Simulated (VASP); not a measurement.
# RaAsPd (P-6m2) in VASP: a series of runs

Runs on RaAsPd. Level: PBEsol. Tasks: single point, relaxation of shape and atoms at fixed volume.

Everything below comes from runs of VASP 6.6.1. Logs are shortened: lines on timing, memory, paths and dates and some standing lists are left out, and cuts for length are marked.

**1. The cell of the first run**

Symmetry: P-6m2, No. 187, hexagonal system. Conventional cell: a = 4.344 Å, b = 4.344 Å, c = 4.874 Å, α = 90.00°, β = 90.00°, γ = 120.00°. Within 3.3 Å of As (site symmetry -6m2) lie 3 Pd at 2.51 Å. Within 4.6 Å of Ra (site symmetry -6m2) lie 6 As at 3.50 Å and 6 Pd at 3.50 Å and 6 Ra at 4.34 Å. Within 3.3 Å of Pd (site symmetry -6m2) lie 3 As at 2.51 Å.

**2. Single point, PBEsol**

File INCAR:

```
PREC     = Accurate       # precision mode
ENCUT    = 520            # plane-wave cutoff, eV
EDIFF    = 1E-7           # SCF threshold, eV
ISMEAR   = 0              # smearing method
SIGMA    = 0.05           # smearing width, eV
LREAL    = F              # projectors in reciprocal space
LASPH    = T              # aspherical terms in the spheres
NELM     = 100            # most SCF steps
ALGO     = Normal         # electronic algorithm
ISIF     = 2              # what is computed and relaxed
LWAVE    = F              # write WAVECAR
LCHARG   = T              # write CHGCAR
GGA      = PS             # functional
LELF     = T              # ELF
LVHAR    = T            
NBANDS   = 20             # bands
```

File KPOINTS:

```
regular mesh
0
Gamma
  8 8 6
```

File POSCAR:

```
RaAsPd
1.0
    4.3442803707     -0.0000000001      0.0000000000
   -2.1721401853      3.7622571622      0.0000000000
    0.0000000000      0.0000000000      4.8737084392
As Ra Pd
1 1 1
Direct
    0.6666666667      0.3333333333      0.5000000000
    0.0000000000      0.0000000000      0.0000000000
    0.3333333333      0.6666666667      0.5000000000
```

Potentials or basis: VASP PAW PBE potentials, release 64 (As, Ra_sv, Pd).

The run is started by

```
cat potpaw_PBE.64/As/POTCAR potpaw_PBE.64/Ra_sv/POTCAR potpaw_PBE.64/Pd/POTCAR > POTCAR
mpirun -np 1 vasp_std > vasp.out
```

OUTCAR:

```text
PREC = Accurate
   ENCUT = 520
   EDIFF = 1E-7
   ISMEAR = 0
   LREAL = F
   LASPH = T
   NELM = 100
   ISIF = 2
   GGA = PS

 ion  position               nearest neighbor table
   1  0.667  0.333  0.500-   3 2.51   3 2.51   3 2.51
   2  0.000  0.000  0.000-   3 3.50   3 3.50   3 3.50   3 3.50   3 3.50   3 3.50
   3  0.333  0.667  0.500-   1 2.51   1 2.51   1 2.51   2 3.50   2 3.50   2 3.50   2 3.50   2 3.50
                             2 3.50

  LATTYP: Found a hexagonal cell.
 ALAT       =     4.3442803707
 C/A-ratio  =     1.1218678408

  Lattice vectors:

 A1 = (   4.3442803707,  -0.0000000001,   0.0000000000)
 A2 = (  -2.1721401853,   3.7622571622,   0.0000000000)
 A3 = (   0.0000000000,   0.0000000000,   4.8737084392)

Analysis of symmetry for initial positions (statically):
=====================================================================
 Subroutine PRICEL returns:
 Original cell was already a primitive cell.

 Routine SETGRP: Setting up the symmetry group for a
 hexagonal supercell.

 Subroutine GETGRP returns: Found 12 space group operations
 (whereof 12 operations were pure point group operations)
 out of a pool of 24 trial point group operations.

The static configuration has the point symmetry D_3h.

Analysis of symmetry for dynamics (positions and initial velocities):
=====================================================================
 Subroutine PRICEL returns:
 Original cell was already a primitive cell.

 Routine SETGRP: Setting up the symmetry group for a
 hexagonal supercell.

 Subroutine GETGRP returns: Found 12 space group operations
 (whereof 12 operations were pure point group operations)
 out of a pool of 24 trial point group operations.

The dynamic configuration has the point symmetry D_3h.

 Subroutine INISYM returns: Found 12 space group operations
 (whereof 12 operations are pure point group operations),
 and found     1 'primitive' translations

----------------------------------------------------------------------------------------

                                     Primitive cell

  volume of cell :      79.6574

  direct lattice vectors                    reciprocal lattice vectors
     4.344280371 -0.000000000  0.000000000     0.230187721  0.132898943  0.000000000
    -2.172140185  3.762257162  0.000000000     0.000000000  0.265797886  0.000000000
     0.000000000  0.000000000  4.873708439     0.000000000  0.000000000  0.205182565
[... 78 lines left out ...]
   ISTART =      0    job   : 0-new  1-cont  2-samecut
   ICHARG =      2    charge: 1-file 2-atom 10-const
   ISPIN  =      1    spin polarized calculation?
   LNONCOLLINEAR =      F non collinear calculations
   LSORBIT =      F    spin-orbit coupling
   LASPH  =      T    aspherical Exc in radial PAW
   ENCUT  =  520.0 eV  38.22 Ry    6.18 a.u.   8.08  8.08  9.06*2*pi/ulx,y,z
   NELM   =    100;   NELMIN=  2; NELMDL= -5     # of ELM steps
   EDIFF  = 0.1E-06   stopping-criterion for ELM
   LREAL  =      F    real-space projection
   EDIFFG = 0.1E-05   stopping-criterion for IOM
   NSW    =      0    number of steps for IOM
   IBRION =     -1    ionic relax: 0-MD 1-quasi-New 2-CG
   NFREE  =      0    steps in history (QN), initial steepest desc. (CG)
   ISIF   =      2    stress and relaxation
   ISYM   =      2    0-nonsym 1-usesym 2-fastsym
   POTIM  = 0.5000    time-step for ionic-motion
   TEBEG  =    0.0;   TEEND  =   0.0 temperature during run
   PSTRESS=    0.0 pullay stress
   NELECT =      25.0000    total number of electrons
   NUPDOWN=      -1.0000    fix difference up-down
   EMIN   =  10.00;   EMAX   =-10.00  energy-range for DOS
[... 5 lines left out ...]
     AMIX     =   0.40;   BMIX     =  1.00
     AMIX_MAG =   1.60;   BMIX_MAG =  1.00
  volume/ion in A,a.u.               =      26.55       179.18
  Fermi-wavevector in a.u.,A,eV,Ry     =   1.112533  2.102382 16.840333  1.237730
  Thomas-Fermi vector in A             =   2.249108
   LORBIT       =      0    0 simple, 1 ext, 2 COOP (PROOUT), +10 PAW based schemes
   GGA     = PS    functional components
   LHFCALC =     F    Hartree Fock is set to
   AEXX    =    0.0000 exact exchange contribution
   IVDW    =     0    specifies the selected vdW correction
   LEPSILON=     F    determine dielectric tensor
   LRPA    =     F    only Hartree local field effects (RPA)
 non-spin polarized calculation
 Gauss-broadening in eV      SIGMA  =   0.05
  energy-cutoff  :      520.00
  volume of cell :       79.66
 maximum number of plane-waves:      2162
   NGX = 17   NGY = 17   NGZ = 19

 number of electron      24.9999998 magnetization

 Free energy of the ion-electron system (eV)
  ---------------------------------------------------
  ext. energy  EPLUGINS =         0.00000000
  ---------------------------------------------------
  free energy    TOTEN  =       -15.14968999 eV

  energy without entropy =      -15.14705099  energy(sigma->0) =      -15.14837049

 E-fermi :   5.2052     XC(G=0): -10.3036

 val. band max:        5.1969729605   @ k =   0.2500   0.1250   0.1667
 cond. band min:       5.3130705821   @ k =   0.3750   0.2500   0.1667
 fundamental gap:      0.1160976216
 Fermi energy:         5.2051519446

 k-point     1 :       0.0000    0.0000    0.0000
  band No.  band energies     occupation
      1     -23.8895      2.00000
      2      -5.7843      2.00000
      3      -5.5100      2.00000
      4      -5.4467      2.00000
      5      -5.4467      2.00000
      6       1.2313      2.00000
[... 541 lines left out ...]
     19      12.4215      0.00000
     20      12.8312      0.00000

 [... further k-points ...]

------------------------ aborting loop because EDIFF is reached ----------------------------------------

  FORCE on cell =-STRESS in cart. coord.  units (eV):
  Direction    XX          YY          ZZ          XY          YZ          ZX
  --------------------------------------------------------------------------------------
  -------------------------------------------------------------------------------------
  Total        0.1000140      0.1000140      0.0826828     -0.0000000      0.0000000      0.0000000
  in kB        2.0116178      2.0116178      1.6630284     -0.0000000      0.0000000      0.0000000
  external PRESSURE =       1.8954213 kB  Pullay stress =       0.0000000 kB

 VOLUME and BASIS-vectors are now :
 -----------------------------------------------------------------------------
  energy-cutoff  :      520.00
  volume of cell :       79.66
      direct lattice vectors                 reciprocal lattice vectors
     4.344280371 -0.000000000  0.000000000     0.230187721  0.132898943  0.000000000
    -2.172140185  3.762257162  0.000000000     0.000000000  0.265797886  0.000000000
     0.000000000  0.000000000  4.873708439     0.000000000  0.000000000  0.205182565

 POSITION                                       TOTAL-FORCE (eV/Angst)
 -----------------------------------------------------------------------------------
      2.17214      1.25409      2.43685        -0.000000     -0.000000      0.000000
      0.00000      0.00000      0.00000        -0.000000      0.000000      0.000000
     -0.00000      2.50817      2.43685         0.000000      0.000000      0.000000
 -----------------------------------------------------------------------------------
    total drift:                                0.000001     -0.000000     -0.000000

  FREE ENERGIE OF THE ION-ELECTRON SYSTEM (eV)
  ---------------------------------------------------
  free  energy   TOTEN  =       -15.1496899894 eV

  energy  without entropy=      -15.1470509870  energy(sigma->0) =      -15.14837049
```

It took 72 s on 1 thread of Intel Xeon Platinum 8488C (Sapphire Rapids), shared host; peak memory 0.25 GiB.

Results:

* Free energy: -15.1497 eV
* Pressure: 0.2 GPa
* Band gap on the k mesh: zero (an odd number of electrons rules out a gap without spin polarisation)

Levels at points of the mesh, in eV from the Fermi level:
```tsv
k point	band 10	band 11	band 12	band 13	band 14	band 15	band 16	band 17
(0.00, 0.00, 0.00)	-2.32	-0.58	1.36	1.36	1.36	1.55	5.04	5.04
(0.50, 0.00, 0.00)	-2.45	-2.03	-0.22	-0.18	1.64	3.46	4.43	5.46
(0.00, 0.00, 0.50)	-2.35	-1.99	2.00	2.00	2.77	3.36	3.86	3.86
(0.50, 0.00, 0.50)	-2.17	-1.94	-0.96	-0.31	1.48	4.04	5.76	6.43
```

Caveat: the PAW data sets were made with another functional, which shifts forces and pressure a little; spin-orbit coupling is left out, which moves the levels of the heavy elements.

**3. Relaxation of shape and atoms at fixed volume, PBEsol**

File INCAR:

```
SYSTEM = RaAsPd
PREC = Accurate
ENCUT = 600
EDIFF = 1E-7
ISMEAR = 0
SIGMA = 0.05
LREAL = .False.
LASPH = .True.
NELM = 100
ALGO = Normal
ISIF = 4
LWAVE = .False.
LCHARG = .False.
GGA = PS
IBRION = 2
NSW = 60
EDIFFG = -0.01
```

File KPOINTS:

```
Automatic mesh
0
Gamma
  8 8 6
  0 0 0
```

POSCAR is that of step 2.

Potentials or basis: VASP PAW PBE potentials, release 64 (As, Ra_sv, Pd).

The run is started by

```
cat potpaw_PBE.64/As/POTCAR potpaw_PBE.64/Ra_sv/POTCAR potpaw_PBE.64/Pd/POTCAR > POTCAR
mpirun -np 1 vasp_std > vasp.out
```

It took 86 s on 1 thread of Intel Xeon Platinum 8488C (Sapphire Rapids), shared host; peak memory 0.29 GiB.

It converged, with:

```
Free energy             : -15.1494 eV
Pressure after relaxing : 0.2 GPa
Band gap on the k mesh  : zero (an odd number of electrons rules out a gap without spin polarisation)
```

Final structure:
```
As Ra Pd
1.0
     4.34428    0.00000    0.00000
    -2.17214    3.76226    0.00000
     0.00000    0.00000    4.87371
As Ra Pd
1 1 1
Cartesian
  2.1721 1.2541 2.4369
  0.0000 0.0000 0.0000
  0.0000 2.5082 2.4369
```

Levels at points of the mesh, in eV from the Fermi level:
```
           k point  band 10  band 11  band 12  band 13  band 14  band 15  band 16
(0.00, 0.00, 0.00)    -2.32    -0.58     1.36     1.36     1.36     1.55     5.04
(0.50, 0.00, 0.00)    -2.45    -2.03    -0.22    -0.18     1.64     3.46     4.43
(0.00, 0.00, 0.50)    -2.35    -1.99     2.00     2.00     2.77     3.36     3.86
(0.50, 0.00, 0.50)    -2.17    -1.94    -0.96    -0.31     1.48     4.04     5.76
```

Caveat: the PAW data sets were made with another functional, which shifts forces and pressure a little; spin-orbit coupling is left out, which moves the levels of the heavy elements.

**4. Single point, PBEsol**

This run uses another cell than the first one, of 32.21 Å³/atom.

File INCAR:

```
PREC = Accurate
ENCUT = 520
EDIFF = 1E-6
ISMEAR = 0
SIGMA = 0.05
LREAL = F
LASPH = T
NELM = 100
ALGO = Normal
ISIF = 2
LWAVE = F
LCHARG = F
GGA = PS
NBANDS = 20
```

File KPOINTS:

```
Automatic mesh
0
Gamma
  6 6 4
```

File POSCAR:

```
RaAsPd
1.0
    4.6679319224      0.0000000000      0.0000000000
   -2.3339659611      4.0425476279      0.0000000000
    0.0000000000      0.0000000000      5.1214124785
As Ra Pd
1 1 1
Direct
    0.6666666667      0.3333333333      0.5000000000
    0.0000000000      0.0000000000      0.0000000000
    0.3333333333      0.6666666667      0.5000000000
```

The run is started by

```
cat potpaw_PBE.64/As/POTCAR potpaw_PBE.64/Ra_sv/POTCAR potpaw_PBE.64/Pd/POTCAR > POTCAR
mpirun -np 1 vasp_std > vasp.out
```

Wall time 44 s (1 thread of Intel Xeon Platinum 8488C (Sapphire Rapids), shared host); peak memory 0.25 GiB.

Results (log left out):

* Free energy: -14.5846 eV
* Pressure: -7.9 GPa
* Band gap on the k mesh: zero (an odd number of electrons rules out a gap without spin polarisation)

Stress tensor (GPa, compression positive):
```
-8.86  0.00  0.00
 0.00 -8.86  0.00
 0.00  0.00 -6.13
```

Levels at points of the mesh, in eV from the Fermi level:
```tsv
k point	band 9	band 10	band 11	band 12	band 13	band 14	band 15	band 16	band 17	band 18
(0.00, 0.00, 0.00)	-1.78	-1.78	-0.57	0.52	1.09	1.09	1.71	4.40	4.40	5.15
(0.50, 0.00, 0.00)	-1.91	-1.87	-1.70	-0.20	-0.10	1.71	3.35	3.37	4.93	5.25
(0.00, 0.00, 0.50)	-1.82	-1.82	-1.57	1.52	1.52	2.27	2.70	3.63	3.63	3.76
(0.50, 0.00, 0.50)	-1.76	-1.74	-1.51	-0.73	-0.24	1.26	3.24	5.19	6.00	6.20
```

Caveat: the cell stands under tension; the PAW data sets were made with another functional, which shifts forces and pressure a little; spin-orbit coupling is left out, which moves the levels of the heavy elements.

**5. The runs side by side**

```csv
task,cell,k mesh,cutoff (eV),gap on the mesh (eV),pressure (GPa)
single point,"a = 4.344, b = 4.344, c = 4.874 Å, angles 90.0, 90.0, 120.0°, 3 atoms",8 × 8 × 6,520,none,0.2
relaxation of shape and atoms at fixed volume,"relaxed from a = 4.344, b = 4.344, c = 4.874 Å, angles 90.0, 90.0, 120.0°, 3 atoms",8 × 8 × 6,600,none,0.2
single point,"a = 4.668, b = 4.668, c = 5.121 Å, angles 90.0, 90.0, 120.0°, 3 atoms",6 × 6 × 4,520,none,-7.9
```

Alike in all rows: level PBEsol; potentials or basis VASP PAW PBE potentials, release 64 (As, Ra_sv, Pd); no spin polarisation; smearing gaussian 0.05 eV.

Caveats: the PAW data sets were made with another functional, which shifts forces and pressure a little; spin-orbit coupling is left out, which moves the levels of the heavy elements; the cell stands under tension (at least some runs).

Absolute energies hang on the potentials; compare differences alone.

The gap in the log of VASP goes by the Fermi energy; the results here count the filled bands.